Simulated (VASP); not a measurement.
# InSe (P6_3/mmc) in VASP: further runs

Runs on InSe. Level: PBE+D3(BJ). Tasks: relaxation of cell and atoms, single point.

Everything below comes from runs of VASP 6.6.1. Logs are shortened: lines on timing, memory, paths and dates and some standing lists are left out, and cuts for length are marked.

**1. The cell of the first run**

The structure is hexagonal, space group P6_3/mmc (No. 194). The conventional cell has a = 4.044 Å, b = 4.044 Å, c = 16.762 Å, α = 90.00°, β = 90.00°, γ = 120.00°. Within 3.5 Å of In (site symmetry 3m) lie 3 Se at 2.66 Å and 1 In at 2.80 Å. Within 3.5 Å of Se (site symmetry 3m) lie 3 In at 2.66 Å.

**2. Relaxation of cell and atoms, PBE+D3(BJ)**

The input, INCAR:

```
PREC = Accurate
ENCUT = 600
EDIFF = 1E-7
ISMEAR = 0
SIGMA = 0.02
LREAL = False
LASPH = True
NELM = 60
ALGO = Normal
ISIF = 3
LWAVE = False
LCHARG = False
GGA = PE
IVDW = 12
IBRION = 2
NSW = 100
EDIFFG = -0.005
KPAR = 2
```

The input, KPOINTS:

```
Automatic mesh
0
Gamma
  12 12 2
```

The input, POSCAR:

```
InSe
1.0
    4.0435951675      0.0000000000      0.0000000000
   -2.0217975837      3.5018561377      0.0000000000
    0.0000000000      0.0000000000     16.7615315182
In Se
4 4
Direct
    0.3333333333      0.6666666667      0.1665097233
    0.6666666667      0.3333333333      0.6665097233
    0.3333333333      0.6666666667      0.3334902767
    0.6666666667      0.3333333333      0.8334902767
    0.3333333333      0.6666666667      0.5902354822
    0.6666666667      0.3333333333      0.0902354822
    0.3333333333      0.6666666667      0.9097645178
    0.6666666667      0.3333333333      0.4097645178
```

Potentials or basis: VASP PAW PBE potentials, release 64 (In_d, Se).

Command:

```bash
$ cat potpaw_PBE.64/In_d/POTCAR potpaw_PBE.64/Se/POTCAR > POTCAR
$ mpirun -np 2 vasp_std > vasp.out
```

OUTCAR:

```text
PREC = Accurate
   ENCUT = 600
   EDIFF = 1E-7
   ISMEAR = 0
   LREAL = False
   LASPH = True
   NELM = 60
   ISIF = 3
   GGA = PE
   IVDW = 12
   IBRION = 2
   NSW = 100
   EDIFFG = -0.005
 IVDW          = 12

 ion  position               nearest neighbor table
   1  0.333  0.667  0.167-   6 2.66   6 2.66   6 2.66   3 2.80
   2  0.667  0.333  0.667-   5 2.66   5 2.66   5 2.66   4 2.80
   3  0.333  0.667  0.333-   8 2.66   8 2.66   8 2.66   1 2.80
   4  0.667  0.333  0.833-   7 2.66   7 2.66   7 2.66   2 2.80
   5  0.333  0.667  0.590-   2 2.66   2 2.66   2 2.66
   6  0.667  0.333  0.090-   1 2.66   1 2.66   1 2.66
   7  0.333  0.667  0.910-   4 2.66   4 2.66   4 2.66
   8  0.667  0.333  0.410-   3 2.66   3 2.66   3 2.66

  LATTYP: Found a hexagonal cell.
 ALAT       =     4.0435951675
 C/A-ratio  =     4.1452051513

  Lattice vectors:

 A1 = (   4.0435951675,   0.0000000000,   0.0000000000)
 A2 = (  -2.0217975837,   3.5018561377,   0.0000000000)
 A3 = (   0.0000000000,   0.0000000000,  16.7615315182)

Analysis of symmetry for initial positions (statically):
=====================================================================
 Subroutine PRICEL returns:
 Original cell was already a primitive cell.

 Routine SETGRP: Setting up the symmetry group for a
 hexagonal supercell.

 Subroutine GETGRP returns: Found 24 space group operations
 (whereof 12 operations were pure point group operations)
 out of a pool of 24 trial point group operations.

The static configuration has the point symmetry D_3d.
 The point group associated with its full space group is D_6h.

Analysis of symmetry for dynamics (positions and initial velocities):
=====================================================================
 Subroutine PRICEL returns:
 Original cell was already a primitive cell.

 Routine SETGRP: Setting up the symmetry group for a
 hexagonal supercell.

 Subroutine GETGRP returns: Found 24 space group operations
 (whereof 12 operations were pure point group operations)
 out of a pool of 24 trial point group operations.

The dynamic configuration has the point symmetry D_3d.
 The point group associated with its full space group is D_6h.

 Subroutine INISYM returns: Found 24 space group operations
 (whereof 12 operations are pure point group operations),
 and found     1 'primitive' translations

----------------------------------------------------------------------------------------

                                     Primitive cell

  volume of cell :     237.3448

  direct lattice vectors                    reciprocal lattice vectors
     4.043595168  0.000000000  0.000000000     0.247304678  0.142781422  0.000000000
    -2.021797584  3.501856138  0.000000000     0.000000000  0.285562845  0.000000000
[... 85 lines left out ...]
   NGX,Y,Z   is equivalent  to a cutoff of  13.16, 13.16, 13.89 a.u.
   NGXF,Y,Z  is equivalent  to a cutoff of  26.31, 26.31, 27.77 a.u.
 SYSTEM =  unknown system
   PREC   = accura    normal or accurate (medium, high low for compatibility)
   ISTART =      0    job   : 0-new  1-cont  2-samecut
   ICHARG =      2    charge: 1-file 2-atom 10-const
   ISPIN  =      1    spin polarized calculation?
   LNONCOLLINEAR =      F non collinear calculations
   LSORBIT =      F    spin-orbit coupling
   LASPH  =      T    aspherical Exc in radial PAW
   ENCUT  =  600.0 eV  44.10 Ry    6.64 a.u.   8.08  8.08 33.48*2*pi/ulx,y,z
   NELM   =     60;   NELMIN=  2; NELMDL= -5     # of ELM steps
   EDIFF  = 0.1E-06   stopping-criterion for ELM
   LREAL  =      F    real-space projection
   EDIFFG = -.5E-02   stopping-criterion for IOM
   NSW    =    100    number of steps for IOM
   IBRION =      2    ionic relax: 0-MD 1-quasi-New 2-CG
   NFREE  =      1    steps in history (QN), initial steepest desc. (CG)
   ISIF   =      3    stress and relaxation
   ISYM   =      2    0-nonsym 1-usesym 2-fastsym
   POTIM  = 0.5000    time-step for ionic-motion
   TEBEG  =    0.0;   TEEND  =   0.0 temperature during run
   PSTRESS=    0.0 pullay stress
   NELECT =      76.0000    total number of electrons
   NUPDOWN=      -1.0000    fix difference up-down
   EMIN   =  10.00;   EMAX   =-10.00  energy-range for DOS
   EFERMI =   0.00;   METHOD = LEGACY
   ISMEAR =     0;   SIGMA  =   0.02  broadening in eV -4-tet -1-fermi 0-gaus
   EFERMI_NEDOS =   21; number of points for ismear=-14 and -15
   IALGO  =     38    algorithm
   IMIX   =      4    mixing-type and parameters
     AMIX     =   0.40;   BMIX     =  1.00
     AMIX_MAG =   1.60;   BMIX_MAG =  1.00
  volume/ion in A,a.u.               =      29.67       200.21
  Fermi-wavevector in a.u.,A,eV,Ry     =   1.120004  2.116500 17.067262  1.254408
  Thomas-Fermi vector in A             =   2.256647
   LORBIT       =      0    0 simple, 1 ext, 2 COOP (PROOUT), +10 PAW based schemes
   GGA     = PE    functional components
   LHFCALC =     F    Hartree Fock is set to
   AEXX    =    0.0000 exact exchange contribution
   IVDW    =    12    specifies the selected vdW correction
   LEPSILON=     F    determine dielectric tensor
   LRPA    =     F    only Hartree local field effects (RPA)
 conjugate gradient relaxation of ions
 non-spin polarized calculation
 Gauss-broadening in eV      SIGMA  =   0.02
  energy-cutoff  :      600.00
  volume of cell :      237.34
 maximum number of plane-waves:      7952
   NGX = 17   NGY = 17   NGZ = 67

--------------------------------------- Ionic step        1  -------------------------------------------

 number of electron      76.0000009 magnetization

 Free energy of the ion-electron system (eV)
  ---------------------------------------------------
  ext. energy  EPLUGINS =         0.00000000
  ---------------------------------------------------
  free energy    TOTEN  =       -28.33486267 eV

  energy without entropy =      -28.33486267  energy(sigma->0) =      -28.33486267

------------------------ aborting loop because EDIFF is reached ----------------------------------------

 Edisp (eV)   -2.35943

 E8    (eV) :    -1.0811
[... 267 lines left out ...]
--------------------------------------- Ionic step        7  -------------------------------------------

 number of electron      76.0000012 magnetization

 Free energy of the ion-electron system (eV)
  ---------------------------------------------------
  ext. energy  EPLUGINS =         0.00000000
  ---------------------------------------------------
  free energy    TOTEN  =       -28.32444960 eV

  energy without entropy =      -28.32444960  energy(sigma->0) =      -28.32444960

 E-fermi :   4.0811     XC(G=0):  -8.8685

 val. band max:        3.9952097142   @ k =   0.0000   0.0000   0.0000
 cond. band min:       4.3596185551   @ k =   0.0000   0.0000   0.0000
 fundamental gap:      0.3644088409
 Fermi energy:         4.0810532034

 k-point     1 :       0.0000    0.0000    0.0000
  band No.  band energies     occupation
      1     -10.7838      2.00000
      2     -10.7830      2.00000
      3     -10.5988      2.00000
      4     -10.5988      2.00000
      5     -10.5984      2.00000
      6     -10.5984      2.00000
[... 1141 lines left out ...]
     44       7.8855      0.00000
     45       8.0828      0.00000

 [... further k-points ...]

------------------------ aborting loop because EDIFF is reached ----------------------------------------

 Edisp (eV)   -2.37104

 E8    (eV) :    -1.0864
[... 31 lines left out ...]
  FREE ENERGIE OF THE ION-ELECTRON SYSTEM (eV)
  ---------------------------------------------------
  free  energy   TOTEN  =       -30.6954868450 eV

  energy  without entropy=      -30.6954868450  energy(sigma->0) =      -30.69548684

 reached required accuracy - stopping structural energy minimisation
```

OSZICAR:

```text
N       E                     dE             d eps       ncg     rms          rms(c)
DAV:   1     0.824008563892E+03    0.82401E+03   -0.36956E+04  3420   0.207E+03
[... 64 lines left out ...]
DAV:   1    -0.283246376468E+02    0.10382E-02   -0.11191E-02  5013   0.930E-01    0.103E-01
DAV:   2    -0.283244803398E+02    0.15731E-03   -0.64092E-04  4615   0.304E-01    0.371E-02
DAV:   3    -0.283244481101E+02    0.32230E-04   -0.97915E-05  4487   0.107E-01    0.175E-02
DAV:   4    -0.283244477917E+02    0.31843E-06   -0.13298E-05  4664   0.265E-02    0.964E-03
DAV:   5    -0.283244489013E+02   -0.11096E-05   -0.17518E-06  4466   0.927E-03    0.397E-03
DAV:   6    -0.283244495120E+02   -0.61074E-06   -0.45734E-07  3817   0.512E-03    0.233E-03
DAV:   7    -0.283244496048E+02   -0.92725E-07   -0.73144E-08  2045   0.261E-03
   7 F= -.30695487E+02 E0= -.30695487E+02  d E =-.698661E-05
```

CONTCAR:

```text
InSe
   1.00000000000000
     4.0317874741338127   -0.0000000000001684    0.0000000000000000
    -2.0158937370171985    3.4916303752846503    0.0000000000000000
    -0.0000000000000000    0.0000000000000000   16.7837288547312689
  In              Se
     4     4
Direct
     0.3333333332999970    0.6666666667000030    0.1667675618965837
     0.6666666667000030    0.3333333332999970    0.6667675618965838
     0.3333333332999970    0.6666666667000030    0.3332324381034162
     0.6666666667000030    0.3333333332999970    0.8332324381034162
     0.3333333332999970    0.6666666667000030    0.5899714967786737
     0.6666666667000030    0.3333333332999970    0.0899714967786737
     0.3333333332999970    0.6666666667000030    0.9100285032213263
     0.6666666667000030    0.3333333332999970    0.4100285032213264

  0.00000000E+00  0.00000000E+00  0.00000000E+00
  0.00000000E+00  0.00000000E+00  0.00000000E+00
  0.00000000E+00  0.00000000E+00  0.00000000E+00
  0.00000000E+00  0.00000000E+00  0.00000000E+00
  0.00000000E+00  0.00000000E+00  0.00000000E+00
  0.00000000E+00  0.00000000E+00  0.00000000E+00
  0.00000000E+00  0.00000000E+00  0.00000000E+00
  0.00000000E+00  0.00000000E+00  0.00000000E+00
```

Wall time 11 min (2 MPI ranks of AMD EPYC 9R45 (Zen 5), shared host); peak memory 0.65 GiB.

Results:

| Property | Result |
| --- | --- |
| Free energy | -30.6955 eV |
| Relaxed volume | 29.53 Å³/atom |
| Relaxed cell | a = 4.032 Å, b = 4.032 Å, c = 16.784 Å, α = 90.00°, β = 90.00°, γ = 120.00° |
| Space group after relaxing (to 0.1 Å) | P6_3/mmc (No. 194) |
| Energy gained by relaxing | 0.1 meV/atom |
| Ionic steps | 7 |
| Pressure after relaxing | 0.0 GPa |
| Largest force after relaxing | 0.004 eV/Å |
| Band gap on the k mesh | 0.36 eV |
| Dispersion energy per atom | -0.296 eV |

Forces in eV/Å, atoms in the order of the input:
```
In   0.000  0.000  0.004
In   0.000  0.000  0.004
In   0.000  0.000 -0.004
In   0.000  0.000 -0.004
Se   0.000  0.000 -0.004
Se   0.000  0.000 -0.004
Se   0.000  0.000  0.004
Se   0.000  0.000  0.004
```

Step by step:
```tsv
step	energy change (eV)	largest force (eV/Å)	pressure (GPa)	volume (Å³)
1	0.0000	0.0462	-0.09	237.34
2	-0.0008	0.0230	-0.02	236.77
3	-0.0010	0.0189	0.03	236.40
4	-0.0010	0.0171	0.05	236.23
5	-0.0012	0.0084	-0.01	236.38
6	-0.0012	0.0086	-0.02	236.39
7	-0.0012	0.0040	0.01	236.27
```

Final structure:
```
In Se
1.0
     4.03179    0.00000    0.00000
    -2.01589    3.49163    0.00000
     0.00000    0.00000   16.78373
In Se
4 4
Direct
  0.33333 0.66667 0.16677
  0.66667 0.33333 0.66677
  0.33333 0.66667 0.33323
  0.66667 0.33333 0.83323
  0.33333 0.66667 0.58997
  0.66667 0.33333 0.08997
  0.33333 0.66667 0.91003
  0.66667 0.33333 0.41003
```

Caveat: spin-orbit coupling is left out, which moves the levels of the heavy elements.

**3. Single point, PBE+D3(BJ)**

The input, INCAR:

```
PREC     = Accurate       # precision mode
ENCUT    = 520            # plane-wave cutoff, eV
EDIFF    = 1E-6           # SCF threshold, eV
ISMEAR   = 0              # smearing method
SIGMA    = 0.1            # smearing width, eV
LREAL    = F              # projectors in reciprocal space
LASPH    = T              # aspherical terms in the spheres
NELM     = 100            # most SCF steps
ALGO     = Normal         # electronic algorithm
ISIF     = 2              # what is computed and relaxed
LWAVE    = F              # write WAVECAR
LCHARG   = T              # write CHGCAR
GGA      = PE             # functional
IVDW     = 12             # dispersion correction
LELF     = T              # ELF
LVHAR    = T            
NBANDS   = 48             # bands
```

The input, KPOINTS:

```
regular mesh
0
Gamma
  6 6 2
```

POSCAR is that of step 2.

Potentials or basis: VASP PAW PBE potentials, release 64 (In_d, Se).

Command:

```bash
$ cat potpaw_PBE.64/In_d/POTCAR potpaw_PBE.64/Se/POTCAR > POTCAR
$ mpirun -np 1 vasp_std > vasp.out
```

Wall time 2.6 min (1 thread of Intel Xeon Platinum 8488C (Sapphire Rapids), shared host); peak memory 0.39 GiB.

It converged, with:

- Free energy: -30.6834 eV
- Pressure: -0.1 GPa
- Largest force: 0.044 eV/Å
- Band gap on the k mesh: 0.31 eV
- Dispersion energy per atom: -0.295 eV

Forces on the atoms (eV/Å):
```
In   0.000  0.000  0.044
In   0.000  0.000  0.044
In   0.000  0.000 -0.044
In   0.000  0.000 -0.044
Se   0.000  0.000 -0.029
Se   0.000  0.000 -0.029
Se   0.000  0.000  0.029
Se   0.000  0.000  0.029
```

Levels at points of the mesh, in eV from the valence-band top:
| k point | band 35 | band 36 | band 37 | band 38 | band 39 | band 40 | band 41 | band 42 |
| --- | --- | --- | --- | --- | --- | --- | --- | --- |
| (0.00, 0.00, 0.00) | -1.21 | -1.14 | -1.14 | 0.00 | 0.31 | 1.66 | 2.05 | 2.07 |
| (0.50, 0.00, 0.00) | -2.07 | -2.07 | -2.01 | -1.35 | 1.10 | 1.20 | 1.91 | 1.91 |
| (0.00, 0.00, 0.50) | -1.17 | -1.17 | -0.92 | -0.92 | 1.17 | 1.17 | 2.07 | 2.07 |
| (0.50, 0.00, 0.50) | -2.08 | -2.08 | -1.70 | -1.70 | 1.45 | 1.45 | 1.56 | 1.56 |

Caveat: spin-orbit coupling is left out, which moves the levels of the heavy elements.

(Part 1 of 2 ends here.)
